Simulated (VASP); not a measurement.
**NaSnBr3: single point with PBE**

NaSnBr3:

```
CELL_PARAMETERS angstrom
5.84272 0.00000 0.00000
0.00000 5.84272 0.00000
0.00000 0.00000 5.84272
ATOMIC_POSITIONS crystal
Na 0.00000 0.00000 0.00000
Sn 0.50000 0.50000 0.50000
Br 0.50000 0.50000 0.00000
Br 0.50000 0.00000 0.50000
Br 0.00000 0.50000 0.50000
```

| Item | Value |
| --- | --- |
| Program | VASP 6.6.1 |
| Task | single point |
| Functional | PBE |
| Potentials or basis | VASP PAW PBE potentials, release 64 (Na_pv, Sn_d, Br) |
| Cutoff | 520 eV |
| k mesh | 4 × 4 × 4 |
| Occupations | gaussian, width 0.01 eV |
| Spin | no spin polarisation |

| Quantity | Value |
| --- | --- |
| Pressure | 0.0 GPa |
| Band gap on the k mesh | 0.54 eV |

Levels at points of the mesh, in eV from the valence-band top:
| k point | band 19 | band 20 | band 21 | band 22 | band 23 | band 24 |
| --- | --- | --- | --- | --- | --- | --- |
| (0.00, 0.00, 0.00) | -2.93 | -2.93 | -2.93 | 0.69 | 4.65 | 4.65 |
| (0.50, 0.00, 0.00) | -2.93 | -2.93 | -1.99 | 1.45 | 1.95 | 2.95 |
| (0.50, 0.50, 0.00) | -3.19 | -2.48 | -0.96 | 1.04 | 1.04 | 2.15 |
| (0.50, 0.50, 0.50) | -2.48 | -2.48 | 0.00 | 0.54 | 0.54 | 0.54 |

Wall time 38 s on 1 thread of Intel Xeon 8481C (shared host), peak memory 0.34 GiB.

Caveat: semilocal functionals underestimate gaps, and a narrow one can read as zero; spin-orbit coupling is left out, which moves the levels of the heavy elements. A k mesh can miss the band edges.
